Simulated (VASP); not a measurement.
A run of VASP 6.6.1 is set up as follows.

INCAR

```
ALGO = Normal
EDIFF = 1E-6
ENCUT = 600
GGA = PE
GGA_COMPAT = F
ISIF = 2
ISMEAR = -1
LASPH = T
LCHARG = F
LREAL = F
LWAVE = F
NBANDS = 19
NELM = 120
PREC = Accurate
SIGMA = 0.05
```

File KPOINTS:

```
k-points
0
Gamma
  7 7 7
```

Contents of POSCAR:

```
RaF2
1.0
    0.0000000000      3.2216789454      3.2216789454
    3.2216789454      0.0000000000      3.2216789454
    3.2216789454      3.2216789454      0.0000000000
Ra F
1 2
Direct
    0.0000000000      0.0000000000      0.0000000000
    0.7500000000      0.7500000000      0.7500000000
    0.2500000000      0.2500000000      0.2500000000
```

Potentials or basis: VASP PAW PBE potentials, release 64 (Ra_sv, F).

The run is started by

```sh
$ cat potpaw_PBE.64/Ra_sv/POTCAR potpaw_PBE.64/F/POTCAR > POTCAR
$ mpirun -np 1 vasp_std > vasp.out
```

(1) Predict the band gap on the k mesh.

(2) Estimate the pressure.

## Answers

(1) 5.95 eV (least direct gap 6.07 eV).

(2) -0.2 GPa.

Caveat: spin-orbit coupling is left out, which moves the levels of the heavy elements; an odd mesh through Γ misses points on the zone boundary, where band edges can lie.

Cost: the PBE single point behind this (3 atoms in its input) took 50 s (wall time) on one MPI rank of AMD EPYC 7R43 (Zen 3). The host was shared with other jobs, which can slow a run.
